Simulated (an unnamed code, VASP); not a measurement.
## LiNbO3 in VASP and in the unnamed code

```
CELL_PARAMETERS angstrom
2.57510 1.48673 4.66799
-2.57510 1.48673 4.66799
0.00000 -2.97347 4.66799
ATOMIC_POSITIONS crystal
Li 0.27742 0.27742 0.27742
Li 0.77742 0.77742 0.77742
Nb 0.99562 0.99562 0.99562
Nb 0.49562 0.49562 0.49562
O 0.10332 0.35720 0.71574
O 0.71574 0.10332 0.35720
O 0.35720 0.71574 0.10332
O 0.21574 0.85720 0.60332
O 0.85720 0.60332 0.21574
O 0.60332 0.21574 0.85720
```

Change from the starting cell: z stretched by +1 %, ions relaxed.

Alike in both runs: functional PBE; k mesh 7 × 7 × 7; occupations fermi-dirac, width 0.02 eV; no spin polarisation.

The unnamed code relaxed the structure, and its values are those at the end. VASP's run is a single point on that final structure, the one shown.

```csv
,VASP,unnamed code
version,VASP 6.6.1,unnamed code
potentials or method,"VASP PAW PBE potentials, release 64 (Li_sv, Nb_sv, O)","plane-wave PAW, scalar-relativistic"
plane-wave cutoff (eV),520,420
valence electrons in the cell,68,68
```

The unnamed code gave:

```
gap on the k mesh at the Fermi level (eV) : 3.56
rms of the force components (eV/Å)        : 0.006
```

Problem. Estimate VASP's values.

Solution. gap on the k mesh at the Fermi level (eV): 3.54; rms of the force components (eV/Å): 0.004.

The unnamed code's warnings: stress scf threshold loose.

Noted on VASP's run: the cutoff is under 1.25 times that of the potentials, so the pressure is a little rough.

Cost of the runs:

- unnamed code: 21 s of wall time on 4 threads of an Intel Xeon Platinum 8259CL (Skylake/Cascade Lake), started by `dft run input.yaml --threads 4 --pin off --max-ram 8192MiB --backend cpu --events-out ev --progress --plain --runs-dir out`.

Each time is that of a single run on a host shared with other jobs, which can slow it. The unnamed code's time covers its whole relaxation, of 3 steps. The unnamed code was a development build. These times show the scale of the cost.
